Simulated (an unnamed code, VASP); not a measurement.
## Rb3NaO2 in VASP and in the unnamed code

```
CELL_PARAMETERS angstrom
4.09564 -4.89195 0.00000
4.09564 4.89195 0.00000
0.00000 0.00000 4.28435
ATOMIC_POSITIONS crystal
Rb 0.50000 0.50000 0.00000
Rb 0.00000 0.50000 0.50000
Rb 0.50000 0.00000 0.50000
Na 0.00000 0.00000 0.00000
O 0.77592 0.22408 0.00000
O 0.22408 0.77592 0.00000
```

Alike in both runs: task single point; functional PBE; k mesh 4 × 4 × 4; occupations gaussian, width 0.1 eV; collinear spin.

|  | VASP | unnamed code |
| --- | --- | --- |
| version | VASP 6.6.1 | unnamed code |
| potentials or method | VASP PAW PBE potentials, release 64 (Rb_sv, Na_pv, O) | scalar-relativistic, plane waves, PAW |
| plane-wave cutoff (eV) | 520 | 420 |
| valence electrons in the cell | 46 | 48 |

|  | VASP | unnamed code | unnamed code less VASP |
| --- | --- | --- | --- |
| gap on the k mesh at the Fermi level (eV) | none | none | - |
| pressure (GPa) | 0.3 | 0.2 | -0.09 |
| traceless stress, the component that is largest in VASP (GPa) | 0.27 | 0.31 | +0.047 |
| rms of the force components (eV/Å) | 0.036 | 0.035 | -0.0013 |
| net moment per atom (μB) | 0.00 | 0.00 | 0.000 |

Atom by atom the forces differ by 0.001 eV/Å (rms over components). A gap of «none» marks a metal or a gap that the smearing closes. VASP's potentials hold 46 valence electrons a cell and the unnamed code's 48, so a difference there can come from the potentials and not from the codes. The unnamed code's warnings: seeded moment not kept.

The k mesh is coarse, so the values compare programs but aren't converged.

Time and hardware:

- unnamed code: 50 s of wall time on 1 thread of an Intel Xeon at 2.5 GHz (Skylake/Cascade Lake), started by `dft run input.yaml --threads 1 --pin off --max-ram 2560MiB --backend cpu --events-out ev --progress --plain --runs-dir out`.

Each run was timed once on a host shared with other jobs, which can slow it. A time includes anything else that the run computed. The unnamed code was a development build. These times show the scale of the cost.
